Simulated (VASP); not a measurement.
# Zr3Si2 (P4/mbm) in VASP: notebook

Zr3Si2 is run at these levels: LDA; tasks: single point.

Everything below comes from runs of VASP 6.6.1. Logs are shortened: lines on timing, memory, paths and dates and some standing lists are left out, and cuts for length are marked.

### 1 The cell of the first run

Symmetry: P4/mbm, No. 127, tetragonal system. Conventional cell: a = 7.103 Å, b = 7.103 Å, c = 3.714 Å, α = 90.00°, β = 90.00°, γ = 90.00°. Within 3.8 Å of Zr (site symmetry m2m) lie 6 Si at 2.77 to 2.83 Å and 11 Zr at 3.21 to 3.71 Å. Within 3.8 Å of Zr (site symmetry 4/m) lie 4 Si at 2.82 Å and 10 Zr at 3.21 to 3.71 Å. Within 3.2 Å of Si (site symmetry m2m) lie 1 Si at 2.45 Å and 8 Zr at 2.77 to 2.83 Å.

### 2 Single point, LDA

Input file INCAR:

```
SYSTEM = Zr3Si2
PREC = Accurate
ENCUT = 500
EDIFF = 1E-6
ISMEAR = 0
SIGMA = 0.1
LREAL = .FALSE.
LASPH = .TRUE.
NELM = 120
ALGO = Normal
ISIF = 2
LWAVE = .FALSE.
LCHARG = .TRUE.
GGA = CA
LELF = .TRUE.
LVHAR = .TRUE.
NBANDS = 55
GGA_COMPAT = .FALSE.
```

Input file KPOINTS:

```
regular mesh
0
G
  4 4 6
  0 0 0
```

Input file POSCAR:

```
Zr3Si2
1.0
    7.1027713400      0.0000000000      0.0000000000
    0.0000000000      7.1027713400      0.0000000000
    0.0000000000      0.0000000000      3.7137365600
Zr Si
6 4
Direct
    0.1740746700      0.6740746700      0.5000000000
    0.8259253300      0.3259253300      0.5000000000
    0.3259253300      0.1740746700      0.5000000000
    0.6740746700      0.8259253300      0.5000000000
    0.0000000000      0.0000000000      0.0000000000
    0.5000000000      0.5000000000      0.0000000000
    0.6218543500      0.1218543500      0.0000000000
    0.3781456500      0.8781456500      0.0000000000
    0.8781456500      0.6218543500      0.0000000000
    0.1218543500      0.3781456500      0.0000000000
```

Potentials or basis: VASP PAW LDA potentials, release 64 (Zr_sv, Si).

The run is started by

```
> cat potpaw_LDA.64/Zr_sv/POTCAR potpaw_LDA.64/Si/POTCAR > POTCAR
> mpirun -np 1 vasp_std > vasp.out
```

OUTCAR:

```text
SYSTEM = Zr3Si2
   PREC = Accurate
   ENCUT = 500
   EDIFF = 1E-6
   ISMEAR = 0
   LREAL = .FALSE.
   LASPH = .TRUE.
   NELM = 120
   ISIF = 2
   GGA = CA

 ion  position               nearest neighbor table
   1  0.174  0.674  0.500-   8 2.77   8 2.77  10 2.83   9 2.83   9 2.83  10 2.83   6 3.21   6 3.21
                             5 3.21   5 3.21   2 3.50   3 3.71   4 3.71   3 3.71   4 3.71
   2  0.826  0.326  0.500-   7 2.77   7 2.77  10 2.83   9 2.83   9 2.83  10 2.83   6 3.21   6 3.21
                             5 3.21   5 3.21   1 3.50   3 3.71   4 3.71   4 3.71   3 3.71
   3  0.326  0.174  0.500-  10 2.77  10 2.77   7 2.83   7 2.83   8 2.83   8 2.83   6 3.21   6 3.21
                             5 3.21   5 3.21   4 3.50   2 3.71   1 3.71   1 3.71   2 3.71
   4  0.674  0.826  0.500-   9 2.77   9 2.77   7 2.83   7 2.83   8 2.83   8 2.83   6 3.21   6 3.21
                             5 3.21   5 3.21   3 3.50   2 3.71   1 3.71   2 3.71   1 3.71
   5  0.000  0.000  0.000-   7 2.82   8 2.82   9 2.82  10 2.82   1 3.21   2 3.21   3 3.21   4 3.21
                             1 3.21   2 3.21   3 3.21   4 3.21
   6  0.500  0.500  0.000-   7 2.82   8 2.82   9 2.82  10 2.82   1 3.21   2 3.21   3 3.21   4 3.21
                             1 3.21   2 3.21   3 3.21   4 3.21
   7  0.622  0.122  0.000-   8 2.45   2 2.77   2 2.77   5 2.82   6 2.82   3 2.83   4 2.83   3 2.83
                             4 2.83
   8  0.378  0.878  0.000-   7 2.45   1 2.77   1 2.77   5 2.82   6 2.82   3 2.83   4 2.83   3 2.83
                             4 2.83
   9  0.878  0.622  0.000-  10 2.45   4 2.77   4 2.77   5 2.82   6 2.82   2 2.83   1 2.83   2 2.83
                             1 2.83
  10  0.122  0.378  0.000-   9 2.45   3 2.77   3 2.77   5 2.82   6 2.82   2 2.83   1 2.83   2 2.83
                             1 2.83

  LATTYP: Found a simple tetragonal cell.
 ALAT       =     7.1027713400
 C/A-ratio  =     0.5228574006

  Lattice vectors:

 A1 = (   7.1027713400,   0.0000000000,   0.0000000000)
 A2 = (   0.0000000000,   7.1027713400,   0.0000000000)
 A3 = (   0.0000000000,   0.0000000000,   3.7137365600)

Analysis of symmetry for initial positions (statically):
=====================================================================
 Subroutine PRICEL returns:
 Original cell was already a primitive cell.

 Routine SETGRP: Setting up the symmetry group for a
 simple tetragonal supercell.

 Subroutine GETGRP returns: Found 16 space group operations
 (whereof  8 operations were pure point group operations)
 out of a pool of 16 trial point group operations.

The static configuration has the point symmetry C_4h.
 The point group associated with its full space group is D_4h.

Analysis of symmetry for dynamics (positions and initial velocities):
=====================================================================
 Subroutine PRICEL returns:
 Original cell was already a primitive cell.

 Routine SETGRP: Setting up the symmetry group for a
 simple tetragonal supercell.

 Subroutine GETGRP returns: Found 16 space group operations
 (whereof  8 operations were pure point group operations)
 out of a pool of 16 trial point group operations.

The dynamic configuration has the point symmetry C_4h.
 The point group associated with its full space group is D_4h.

 Subroutine INISYM returns: Found 16 space group operations
 (whereof  8 operations are pure point group operations),
 and found     1 'primitive' translations

----------------------------------------------------------------------------------------

                                     Primitive cell

  volume of cell :     187.3556

  direct lattice vectors                    reciprocal lattice vectors
     7.102771340  0.000000000  0.000000000     0.140790116  0.000000000  0.000000000
     0.000000000  7.102771340  0.000000000     0.000000000  0.140790116  0.000000000
     0.000000000  0.000000000  3.713736560     0.000000000  0.000000000  0.269270581

  length of vectors
     7.102771340  7.102771340  3.713736560     0.140790116  0.140790116  0.269270581

  position of ions in fractional coordinates (direct lattice)
     0.174074670  0.674074670  0.500000000
     0.825925330  0.325925330  0.500000000
     0.325925330  0.174074670  0.500000000
     0.674074670  0.825925330  0.500000000
     0.000000000  0.000000000  0.000000000
     0.500000000  0.500000000  0.000000000
     0.621854350  0.121854350  0.000000000
     0.378145650  0.878145650  0.000000000
     0.878145650  0.621854350  0.000000000
     0.121854350  0.378145650  0.000000000

  ion indices of the primitive-cell ions
   primitive index   ion index
                 1           1
                 2           2
                 3           3
                 4           4
                 5           5
                 6           6
                 7           7
                 8           8
                 9           9
                10          10

----------------------------------------------------------------------------------------

 KPOINTS: regular mesh

Automatic generation of k-mesh.
 Grid dimensions read from file:
 generate k-points for:    4    4    6

 Generating k-lattice:

  Cartesian coordinates                     Fractional coordinates (reciprocal lattice)
     0.035197529  0.000000000  0.000000000     0.250000000  0.000000000  0.000000000
     0.000000000  0.035197529  0.000000000     0.000000000  0.250000000  0.000000000
     0.000000000  0.000000000  0.044878430     0.000000000  0.000000000  0.166666667

  Length of vectors
     0.035197529  0.035197529  0.044878430

  Shift w.r.t. Gamma in fractional coordinates (k-lattice)
     0.000000000  0.000000000  0.000000000

 Subroutine IBZKPT returns following result:
 ===========================================

 Found     24 irreducible k-points:

 Following reciprocal coordinates:
            Coordinates               Weight
  0.000000  0.000000  0.000000      1.000000
  0.250000  0.000000  0.000000      4.000000
  0.500000  0.000000  0.000000      2.000000
  0.250000  0.250000  0.000000      4.000000
  0.500000  0.250000  0.000000      4.000000
  0.500000  0.500000  0.000000      1.000000
[... 16 lines left out ...]
  0.500000  0.250000  0.500000      4.000000
  0.500000  0.500000  0.500000      1.000000
   k-points           NKPTS =     24   k-points in BZ     NKDIM =     24   number of bands    NBANDS=     55
   number of dos      NEDOS =    301   number of ions     NIONS =     10
   total plane-waves  NPLWV =  81648
   dimension x,y,z NGX =    54 NGY =   54 NGZ =   28
   dimension x,y,z NGXF=   108 NGYF=  108 NGZF=   56
   ions per type =               6   4
   NGX,Y,Z   is equivalent  to a cutoff of  12.64, 12.64, 12.53 a.u.
   NGXF,Y,Z  is equivalent  to a cutoff of  25.28, 25.28, 25.07 a.u.
 SYSTEM =  Zr3Si2
   PREC   = accura    normal or accurate (medium, high low for compatibility)
   ISTART =      0    job   : 0-new  1-cont  2-samecut
   ICHARG =      2    charge: 1-file 2-atom 10-const
   ISPIN  =      1    spin polarized calculation?
   LNONCOLLINEAR =      F non collinear calculations
   LSORBIT =      F    spin-orbit coupling
   LASPH  =      T    aspherical Exc in radial PAW
   ENCUT  =  500.0 eV  36.75 Ry    6.06 a.u.  12.95 12.95  6.77*2*pi/ulx,y,z
   NELM   =    120;   NELMIN=  2; NELMDL= -5     # of ELM steps
   EDIFF  = 0.1E-05   stopping-criterion for ELM
   LREAL  =      F    real-space projection
   EDIFFG = 0.1E-04   stopping-criterion for IOM
   NSW    =      0    number of steps for IOM
   IBRION =     -1    ionic relax: 0-MD 1-quasi-New 2-CG
   NFREE  =      0    steps in history (QN), initial steepest desc. (CG)
   ISIF   =      2    stress and relaxation
   ISYM   =      2    0-nonsym 1-usesym 2-fastsym
   POTIM  = 0.5000    time-step for ionic-motion
   TEBEG  =    0.0;   TEEND  =   0.0 temperature during run
   PSTRESS=    0.0 pullay stress
   NELECT =      88.0000    total number of electrons
   NUPDOWN=      -1.0000    fix difference up-down
   EMIN   =  10.00;   EMAX   =-10.00  energy-range for DOS
   EFERMI =   0.00;   METHOD = LEGACY
   ISMEAR =     0;   SIGMA  =   0.10  broadening in eV -4-tet -1-fermi 0-gaus
   EFERMI_NEDOS =   21; number of points for ismear=-14 and -15
   IALGO  =     38    algorithm
   IMIX   =      4    mixing-type and parameters
     AMIX     =   0.40;   BMIX     =  1.00
     AMIX_MAG =   1.60;   BMIX_MAG =  1.00
  volume/ion in A,a.u.               =      18.74       126.43
  Fermi-wavevector in a.u.,A,eV,Ry     =   1.272565  2.404800 22.033586  1.619423
  Thomas-Fermi vector in A             =   2.405437
   LORBIT       =      0    0 simple, 1 ext, 2 COOP (PROOUT), +10 PAW based schemes
   GGA     = CA    functional components
   LHFCALC =     F    Hartree Fock is set to
   AEXX    =    0.0000 exact exchange contribution
   IVDW    =     0    specifies the selected vdW correction
   LEPSILON=     F    determine dielectric tensor
   LRPA    =     F    only Hartree local field effects (RPA)
 non-spin polarized calculation
 Gauss-broadening in eV      SIGMA  =   0.10
  energy-cutoff  :      500.00
  volume of cell :      187.36
 maximum number of plane-waves:      4816
 NGX is ok and might be reduce to    54

 number of electron      88.0000000 magnetization

 Free energy of the ion-electron system (eV)
  ---------------------------------------------------
  ext. energy  EPLUGINS =         0.00000000
  ---------------------------------------------------
  free energy    TOTEN  =       -89.01737303 eV

  energy without entropy =      -88.97213868  energy(sigma->0) =      -88.99475586

 E-fermi :   9.2378     XC(G=0): -11.5118

 val. band max:        9.2239625562   @ k =   0.2500   0.0000   0.5000
 cond. band min:       9.2385289180   @ k =   0.2500   0.2500   0.3333
 fundamental gap:      0.0145663618
 Fermi energy:         9.2377943005

 k-point     1 :       0.0000    0.0000    0.0000
  band No.  band energies     occupation
      1     -38.8691      2.00000
      2     -38.8265      2.00000
      3     -38.8257      2.00000
      4     -38.8257      2.00000
      5     -38.7022      2.00000
      6     -38.6754      2.00000
[... 47 lines left out ...]
     54      11.8668      0.00000
[... 1333 lines left out ...]
     54      12.6154      0.00000
     55      12.9355      0.00000

------------------------ aborting loop because EDIFF is reached ----------------------------------------

  FORCE on cell =-STRESS in cart. coord.  units (eV):
  Direction    XX          YY          ZZ          XY          YZ          ZX
  --------------------------------------------------------------------------------------
  -------------------------------------------------------------------------------------
  Total       -7.4149758     -7.4149758     -7.9450187      0.0000000      0.0000000      0.0000000
  in kB      -63.4093881    -63.4093881    -67.9420656      0.0000000      0.0000000      0.0000000
  external PRESSURE =     -64.9202806 kB  Pullay stress =       0.0000000 kB

 VOLUME and BASIS-vectors are now :
 -----------------------------------------------------------------------------
  energy-cutoff  :      500.00
  volume of cell :      187.36
      direct lattice vectors                 reciprocal lattice vectors
     7.102771340  0.000000000  0.000000000     0.140790116  0.000000000  0.000000000
     0.000000000  7.102771340  0.000000000     0.000000000  0.140790116  0.000000000
     0.000000000  0.000000000  3.713736560     0.000000000  0.000000000  0.269270581

 POSITION                                       TOTAL-FORCE (eV/Angst)
 -----------------------------------------------------------------------------------
      1.23641      4.78780      1.85687         0.035061      0.035061      0.000000
      5.86636      2.31497      1.85687        -0.035061     -0.035061      0.000000
      2.31497      1.23641      1.85687        -0.035061      0.035061     -0.000000
      4.78780      5.86636      1.85687         0.035061     -0.035061      0.000000
      0.00000      0.00000      0.00000        -0.000000     -0.000000      0.000000
      3.55139      3.55139      0.00000        -0.000000     -0.000000      0.000000
      4.41689      0.86550      0.00000         0.055406      0.055406      0.000000
      2.68588      6.23727      0.00000        -0.055406     -0.055406     -0.000000
      6.23727      4.41689      0.00000        -0.055406      0.055406     -0.000000
      0.86550      2.68588      0.00000         0.055406     -0.055406      0.000000
 -----------------------------------------------------------------------------------
    total drift:                               -0.000000      0.000000     -0.000000

  FREE ENERGIE OF THE ION-ELECTRON SYSTEM (eV)
  ---------------------------------------------------
  free  energy   TOTEN  =       -89.0173730339 eV

  energy  without entropy=      -88.9721386788  energy(sigma->0) =      -88.99475586
```

It took 3.2 min on 1 thread of Oxide Virtual Turin-like, shared host; peak memory 0.29 GiB.

Results:

```
Free energy            : -89.0174 eV
Pressure               : -6.5 GPa
Largest force          : 0.078 eV/Å
Band gap on the k mesh : zero (bands 44 and 45 overlap by 1.05 eV)
```

Forces on the atoms (eV/Å):
```
Zr   0.035  0.035  0.000
Zr  -0.035 -0.035  0.000
Zr  -0.035  0.035  0.000
Zr   0.035 -0.035  0.000
Zr   0.000  0.000  0.000
Zr   0.000  0.000  0.000
Si   0.055  0.055  0.000
Si  -0.055 -0.055  0.000
Si  -0.055  0.055  0.000
Si   0.055 -0.055  0.000
```

Caveat: the cell stands under tension.

### 3 Single point, LDA

This run uses another cell than the first one, of 17.85 Å³/atom.

Input file INCAR:

```
ALGO = Normal
EDIFF = 1E-6
ENCUT = 500
GGA_COMPAT = False
ISIF = 2
ISMEAR = -1
LASPH = True
LCHARG = True
LELF = True
LREAL = False
LVHAR = True
LWAVE = False
NBANDS = 55
NELM = 120
PREC = Accurate
SIGMA = 0.15
```

Input file KPOINTS:

```
k-points
0
Gamma
  6 6 10
```

Input file POSCAR:

```
Zr3Si2
1.0
    7.0134185640      0.0000000000      0.0000000000
    0.0000000000      7.0134185640      0.0000000000
    0.0000000000      0.0000000000      3.6289292523
Zr Si
6 4
Direct
    0.1746007055      0.6746007055      0.5000000000
    0.8253992945      0.3253992945      0.5000000000
    0.3253992945      0.1746007055      0.5000000000
    0.6746007055      0.8253992945      0.5000000000
    0.0000000000      0.0000000000      0.0000000000
    0.5000000000      0.5000000000      0.0000000000
    0.6222998719      0.1222998719      0.0000000000
    0.3777001281      0.8777001281      0.0000000000
    0.8777001281      0.6222998719      0.0000000000
    0.1222998719      0.3777001281      0.0000000000
```

Potentials or basis: VASP PAW LDA potentials, release 64 (Zr_sv, Si).

The run is started by

```
> cat potpaw_LDA.64/Zr_sv/POTCAR potpaw_LDA.64/Si/POTCAR > POTCAR
> mpirun -np 1 vasp_std > vasp.out
```

Wall time 12 min (1 thread of Oxide Virtual Turin-like, shared host); peak memory 0.45 GiB.

It converged, with:

* Free energy: -89.4641 eV
* Pressure: 0.3 GPa
* Largest force: 0.009 eV/Å
* Band gap on the k mesh: zero (bands 44 and 45 overlap by 1.16 eV)

Forces on the atoms (eV/Å):
```
Zr   0.002  0.002  0.000
Zr  -0.002 -0.002  0.000
Zr  -0.002  0.002  0.000
Zr   0.002 -0.002  0.000
Zr   0.000  0.000  0.000
Zr   0.000  0.000  0.000
Si  -0.007 -0.007  0.000
Si   0.007  0.007  0.000
Si   0.007 -0.007  0.000
Si  -0.007  0.007  0.000
```

Levels at points of the mesh, in eV from the Fermi level:
```
           k point  band 41  band 42  band 43  band 44  band 45  band 46  band 47  band 48
(0.00, 0.00, 0.00)    -0.63    -0.63    -0.31    -0.03     0.87     1.08     1.27     1.27
(0.50, 0.00, 0.00)    -0.29    -0.29     0.35     0.35     0.76     0.76     1.49     1.49
(0.50, 0.50, 0.00)    -0.27    -0.27    -0.16    -0.16    -0.02    -0.02     1.23     1.23
(0.00, 0.00, 0.50)    -0.49    -0.27     0.07     0.07     0.27     0.42     0.65     0.65
(0.50, 0.00, 0.50)    -0.96    -0.96    -0.58    -0.58     0.24     0.24     1.79     1.79
(0.50, 0.50, 0.50)    -0.74    -0.74    -0.69    -0.69    -0.69    -0.69     1.91     1.91
```
